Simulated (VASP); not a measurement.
# IrC (rocksalt type) (Fm-3m) in VASP: a series of runs

The runs below take IrC (rocksalt type) through single point, with LDA.

Program: VASP 6.6.1. These are calculated values, not measurements. Logs are shortened: lines on timing, memory, paths and dates and some standing lists are left out, and cuts for length are marked.

## (1) The cell of the first run

It takes space group Fm-3m (No. 225, cubic). Conventional cell: a = 4.310 Å, b = 4.310 Å, c = 4.310 Å, α = 90.00°, β = 90.00°, γ = 90.00°. Within 2.9 Å of Ir (site symmetry m-3m) lie 6 C at 2.16 Å. Within 2.9 Å of C (site symmetry m-3m) lie 6 Ir at 2.16 Å.

## (2) Single point, LDA

Contents of INCAR:

```
SYSTEM = IrC
  PREC = Accurate
  ENCUT = 600
  EDIFF = 1E-6
  ISMEAR = -1
  SIGMA = 0.1
  LREAL = .False.
  LASPH = .True.
  NELM = 120
  ALGO = Normal
  ISIF = 2
  LWAVE = .False.
  LCHARG = .True.
  LELF = .True.
  LVHAR = .True.
  NBANDS = 14
  GGA_COMPAT = .False.
```

Contents of KPOINTS:

```
Automatic mesh
0
Gamma
  15 15 15
  0 0 0
```

Contents of POSCAR:

```
IrC
1.0
    0.0000000000      2.1550141730      2.1550141730
    2.1550141730      0.0000000000      2.1550141730
    2.1550141730      2.1550141730      0.0000000000
Ir C
1 1
Direct
    0.0000000000      0.0000000000      0.0000000000
    0.5000000000      0.5000000000      0.5000000000
```

Potentials or basis: VASP PAW LDA potentials, release 64 (Ir, C).

Started as:

```console
cat potpaw_LDA.64/Ir/POTCAR potpaw_LDA.64/C/POTCAR > POTCAR
mpirun -np 1 vasp_std > vasp.out
```

OUTCAR:

```text
SYSTEM = IrC
   PREC = Accurate
   ENCUT = 600
   EDIFF = 1E-6
   ISMEAR = -1
   LREAL = .False.
   LASPH = .True.
   NELM = 120
   ISIF = 2

 ion  position               nearest neighbor table
   1  0.000  0.000  0.000-   2 2.16   2 2.16   2 2.16   2 2.16   2 2.16   2 2.16
   2  0.500  0.500  0.500-   1 2.16   1 2.16   1 2.16   1 2.16   1 2.16   1 2.16

  LATTYP: Found a face centered cubic cell.
 ALAT       =     4.3100283460

  Lattice vectors:

 A1 = (   0.0000000000,   2.1550141730,   2.1550141730)
 A2 = (   2.1550141730,   0.0000000000,   2.1550141730)
 A3 = (   2.1550141730,   2.1550141730,   0.0000000000)

Analysis of symmetry for initial positions (statically):
=====================================================================
 Subroutine PRICEL returns:
 Original cell was already a primitive cell.

 Routine SETGRP: Setting up the symmetry group for a
 face centered cubic supercell.

 Subroutine GETGRP returns: Found 48 space group operations
 (whereof 48 operations were pure point group operations)
 out of a pool of 48 trial point group operations.

The static configuration has the point symmetry O_h .

Analysis of symmetry for dynamics (positions and initial velocities):
=====================================================================
 Subroutine PRICEL returns:
 Original cell was already a primitive cell.

 Routine SETGRP: Setting up the symmetry group for a
 face centered cubic supercell.

 Subroutine GETGRP returns: Found 48 space group operations
 (whereof 48 operations were pure point group operations)
 out of a pool of 48 trial point group operations.

The dynamic configuration has the point symmetry O_h .

 Subroutine INISYM returns: Found 48 space group operations
 (whereof 48 operations are pure point group operations),
 and found     1 'primitive' translations

----------------------------------------------------------------------------------------

                                     Primitive cell

  volume of cell :      20.0161

  direct lattice vectors                    reciprocal lattice vectors
     0.000000000  2.155014173  2.155014173    -0.232017036  0.232017036  0.232017036
     2.155014173  0.000000000  2.155014173     0.232017036 -0.232017036  0.232017036
     2.155014173  2.155014173  0.000000000     0.232017036  0.232017036 -0.232017036

  length of vectors
     3.047650271  3.047650271  3.047650271     0.401865294  0.401865294  0.401865294

  position of ions in fractional coordinates (direct lattice)
     0.000000000  0.000000000  0.000000000
     0.500000000  0.500000000  0.500000000

  ion indices of the primitive-cell ions
   primitive index   ion index
                 1           1
                 2           2

----------------------------------------------------------------------------------------

 KPOINTS: Automatic mesh

Automatic generation of k-mesh.
 Grid dimensions read from file:
 generate k-points for:   15   15   15

 Generating k-lattice:

  Cartesian coordinates                     Fractional coordinates (reciprocal lattice)
    -0.015467802  0.015467802  0.015467802     0.066666667  0.000000000  0.000000000
     0.015467802 -0.015467802  0.015467802     0.000000000  0.066666667  0.000000000
     0.015467802  0.015467802 -0.015467802     0.000000000  0.000000000  0.066666667

  Length of vectors
     0.026791020  0.026791020  0.026791020

  Shift w.r.t. Gamma in fractional coordinates (k-lattice)
     0.000000000  0.000000000  0.000000000

 Subroutine IBZKPT returns following result:
 ===========================================

 Found    120 irreducible k-points:

 Following reciprocal coordinates:
            Coordinates               Weight
  0.000000  0.000000  0.000000      1.000000
  0.066667  0.000000  0.000000      8.000000
  0.133333  0.000000  0.000000      8.000000
  0.200000  0.000000  0.000000      8.000000
  0.266667  0.000000  0.000000      8.000000
  0.333333  0.000000  0.000000      8.000000
[... 16 lines left out ...]
  0.133333  0.133333  0.000000      6.000000
  0.200000  0.133333  0.000000     24.000000
 [... further k-points ...]
   k-points           NKPTS =    120   k-points in BZ     NKDIM =    120   number of bands    NBANDS=     14
   number of dos      NEDOS =    301   number of ions     NIONS =      2
   total plane-waves  NPLWV =  13824
   dimension x,y,z NGX =    24 NGY =   24 NGZ =   24
   dimension x,y,z NGXF=    48 NGYF=   48 NGZF=   48
   ions per type =               1   1
   NGX,Y,Z   is equivalent  to a cutoff of  13.09, 13.09, 13.09 a.u.
   NGXF,Y,Z  is equivalent  to a cutoff of  26.18, 26.18, 26.18 a.u.
 SYSTEM =  IrC
   PREC   = accura    normal or accurate (medium, high low for compatibility)
   ISTART =      0    job   : 0-new  1-cont  2-samecut
   ICHARG =      2    charge: 1-file 2-atom 10-const
   ISPIN  =      1    spin polarized calculation?
   LNONCOLLINEAR =      F non collinear calculations
   LSORBIT =      F    spin-orbit coupling
   LASPH  =      T    aspherical Exc in radial PAW
   ENCUT  =  600.0 eV  44.10 Ry    6.64 a.u.   6.09  6.09  6.09*2*pi/ulx,y,z
   NELM   =    120;   NELMIN=  2; NELMDL= -5     # of ELM steps
   EDIFF  = 0.1E-05   stopping-criterion for ELM
   LREAL  =      F    real-space projection
   EDIFFG = 0.1E-04   stopping-criterion for IOM
   NSW    =      0    number of steps for IOM
   IBRION =     -1    ionic relax: 0-MD 1-quasi-New 2-CG
   NFREE  =      0    steps in history (QN), initial steepest desc. (CG)
   ISIF   =      2    stress and relaxation
   ISYM   =      2    0-nonsym 1-usesym 2-fastsym
   POTIM  = 0.5000    time-step for ionic-motion
   TEBEG  =    0.0;   TEEND  =   0.0 temperature during run
   PSTRESS=    0.0 pullay stress
   NELECT =      13.0000    total number of electrons
   NUPDOWN=      -1.0000    fix difference up-down
   EMIN   =  10.00;   EMAX   =-10.00  energy-range for DOS
   EFERMI =   0.00;   METHOD = LEGACY
   ISMEAR =    -1;   SIGMA  =   0.10  broadening in eV -4-tet -1-fermi 0-gaus
   EFERMI_NEDOS =   21; number of points for ismear=-14 and -15
   IALGO  =     38    algorithm
   IMIX   =      4    mixing-type and parameters
     AMIX     =   0.40;   BMIX     =  1.00
     AMIX_MAG =   1.60;   BMIX_MAG =  1.00
  volume/ion in A,a.u.               =      10.01        67.54
  Fermi-wavevector in a.u.,A,eV,Ry     =   1.417737  2.679135 27.347432  2.009980
  Thomas-Fermi vector in A             =   2.538936
   LORBIT       =      0    0 simple, 1 ext, 2 COOP (PROOUT), +10 PAW based schemes
   GGA     = CA    functional components
   LHFCALC =     F    Hartree Fock is set to
   AEXX    =    0.0000 exact exchange contribution
   IVDW    =     0    specifies the selected vdW correction
   LEPSILON=     F    determine dielectric tensor
   LRPA    =     F    only Hartree local field effects (RPA)
 non-spin polarized calculation
  energy-cutoff  :      600.00
  volume of cell :       20.02
 maximum number of plane-waves:       681
   NGX = 13   NGY = 13   NGZ = 13

 number of electron      12.9999999 magnetization

 Free energy of the ion-electron system (eV)
  ---------------------------------------------------
  ext. energy  EPLUGINS =         0.00000000
  ---------------------------------------------------
  free energy    TOTEN  =       -17.65121204 eV

  energy without entropy =      -17.56843887  energy(sigma->0) =      -17.60982545

 E-fermi :  10.5540     XC(G=0): -13.9320

 val. band max:       10.5474497847   @ k =   0.4667   0.2000   0.0000
 cond. band min:      10.5586683223   @ k =  -0.2667   0.1333   0.0000
 fundamental gap:      0.0112185376
 Fermi energy:        10.5540059518

 k-point     1 :       0.0000    0.0000    0.0000
  band No.  band energies     occupation
      1      -5.4129      2.00000
      2       6.3597      2.00000
      3       6.3597      2.00000
      4       6.3597      2.00000
      5       7.3946      2.00000
      6       7.3946      2.00000
      7       9.8436      1.99836
      8       9.8436      1.99836
      9       9.8436      1.99836
     10      17.7556      0.00000
     11      22.2788      0.00000
     12      32.5942      0.00000
     13      32.5942      0.00000
     14      32.5942      0.00000

 k-point     2 :       0.0667    0.0000    0.0000
  band No.  band energies     occupation
      1      -5.2966      2.00000
      2       6.1421      2.00000
      3       6.3472      2.00000
      4       6.3472      2.00000
      5       7.0283      2.00000
      6       7.0283      2.00000
      7       9.8149      1.99877
      8      10.4259      1.56528
      9      10.4259      1.56528
     10      17.9816      0.00000
     11      22.4771      0.00000
     12      31.3773      0.00000
     13      32.0460      0.00000
     14      32.0460      0.00000

 k-point     3 :       0.1333    0.0000    0.0000
  band No.  band energies     occupation
      1      -4.9539      2.00000
      2       5.5429      2.00000
      3       5.8547      2.00000
      4       5.8547      2.00000
      5       6.9330      2.00000
      6       6.9330      2.00000
      7       9.7680      1.99923
      8      11.6084      0.00005
      9      11.6084      0.00005
     10      18.5541      0.00000
     11      22.9321      0.00000
     12      29.4842      0.00000
     13      30.6040      0.00000
     14      30.6040      0.00000
[... 324 lines left out ...]
 k-point    23 :       0.1333    0.1333    0.0000
  band No.  band energies     occupation
      1      -4.8203      2.00000
      2       4.9045      2.00000
      3       5.8942      2.00000
      4       6.2593      2.00000
      5       6.2593      2.00000
      6       7.5927      2.00000
      7      10.5069      1.23132
      8      10.5069      1.23132
      9      12.2010      0.00000
     10      18.9677      0.00000
     11      23.2965      0.00000
     12      29.4417      0.00000
     13      29.4417      0.00000
     14      29.8308      0.00000

 k-point    24 :       0.2000    0.1333    0.0000
  band No.  band energies     occupation
      1      -4.4415      2.00000
      2       4.1827      2.00000
      3       5.4519      2.00000
      4       6.0219      2.00000
      5       6.4636      2.00000
      6       7.7311      2.00000
      7      10.5746      0.89743
      8      11.1140      0.00737
      9      13.1184      0.00000
     10      19.6017      0.00000
     11      23.7372      0.00000
     12      27.2284      0.00000
     13      28.4328      0.00000
     14      29.5297      0.00000

 [... further k-points ...]
[... 5 lines left out ...]
  --------------------------------------------------------------------------------------
  -------------------------------------------------------------------------------------
  Total        1.0789588      1.0789588      1.0789588      0.0000000     -0.0000000      0.0000000
  in kB       86.3644624     86.3644624     86.3644624      0.0000000     -0.0000000      0.0000000
  external PRESSURE =      86.3644624 kB  Pullay stress =       0.0000000 kB

 VOLUME and BASIS-vectors are now :
 -----------------------------------------------------------------------------
  energy-cutoff  :      600.00
  volume of cell :       20.02
      direct lattice vectors                 reciprocal lattice vectors
     0.000000000  2.155014173  2.155014173    -0.232017036  0.232017036  0.232017036
     2.155014173  0.000000000  2.155014173     0.232017036 -0.232017036  0.232017036
     2.155014173  2.155014173  0.000000000     0.232017036  0.232017036 -0.232017036

 POSITION                                       TOTAL-FORCE (eV/Angst)
 -----------------------------------------------------------------------------------
      0.00000      0.00000      0.00000        -0.000000      0.000000      0.000000
      2.15501      2.15501      2.15501         0.000000     -0.000000     -0.000000
 -----------------------------------------------------------------------------------
    total drift:                                0.000000     -0.000000     -0.000000

  FREE ENERGIE OF THE ION-ELECTRON SYSTEM (eV)
  ---------------------------------------------------
  free  energy   TOTEN  =       -17.6512120407 eV

  energy  without entropy=      -17.5684388670  energy(sigma->0) =      -17.60982545
```

It took 19 s on 1 thread of Intel Xeon (Emerald Rapids), shared host; peak memory 0.17 GiB.

Results:

| Property | Result |
| --- | --- |
| Free energy | -17.6512 eV |
| Pressure | 8.6 GPa |
| Band gap on the k mesh | zero (an odd number of electrons rules out a gap without spin polarisation) |

Levels at points of the mesh, in eV from the Fermi level:
```tsv
k point	band 3	band 4	band 5	band 6	band 7	band 8	band 9	band 10
(0.00, 0.00, 0.00)	-4.19	-4.19	-3.16	-3.16	-0.71	-0.71	-0.71	7.20
```

Caveat: the cell stands under pressure; spin-orbit coupling is left out, which moves the levels of the heavy elements; an odd number of electrons without spin polarisation forces a metal; a magnetic or distorted state may lie lower.

## (3) Single point, LDA

This run uses another cell than the first one, of 10.14 Å³/atom.

Contents of INCAR:

```
  PREC = Accurate
  ENCUT = 600
  EDIFF = 1E-6
  ISMEAR = -1
  SIGMA = 0.1
  LREAL = False
  LASPH = True
  NELM = 120
  ALGO = Normal
  ISIF = 2
  LWAVE = False
  LCHARG = False
  GGA = CA
  NBANDS = 14
  GGA_COMPAT = False
```

Contents of KPOINTS:

```
regular mesh
0
Gamma
  16 16 16
```

Contents of POSCAR:

```
IrC
1.0
    0.0000000000      2.1646579409      2.1646579409
    2.1646579409      0.0000000000      2.1646579409
    2.1646579409      2.1646579409      0.0000000000
Ir C
1 1
Direct
    0.0000000000      0.0000000000      0.0000000000
    0.5000000000      0.5000000000      0.5000000000
```

Potentials or basis: VASP PAW LDA potentials, release 64 (Ir, C).

Started as:

```console
cat potpaw_LDA.64/Ir/POTCAR potpaw_LDA.64/C/POTCAR > POTCAR
mpirun -np 1 vasp_std > vasp.out
```

Run time: 28 s. Hardware: 1 thread of Intel Xeon (Emerald Rapids), shared host; peak memory 0.17 GiB.

It converged, with:

```
Free energy            : -17.6608 eV
Pressure               : 3.4 GPa
Band gap on the k mesh : zero (an odd number of electrons rules out a gap without spin polarisation)
```

Levels at points of the mesh, in eV from the Fermi level:
```csv
k point,band 5,band 6,band 7,band 8,band 9,band 10
"(0.00, 0.00, 0.00)",-3.10,-3.10,-0.67,-0.67,-0.67,7.06
"(0.50, 0.00, 0.00)",-1.39,-1.39,0.20,5.90,6.70,6.70
"(0.50, 0.50, 0.00)",-2.46,-1.82,-0.54,-0.54,2.68,5.96
```

Caveat: the cell stands under pressure; spin-orbit coupling is left out, which moves the levels of the heavy elements; an odd number of electrons without spin polarisation forces a metal; a magnetic or distorted state may lie lower.
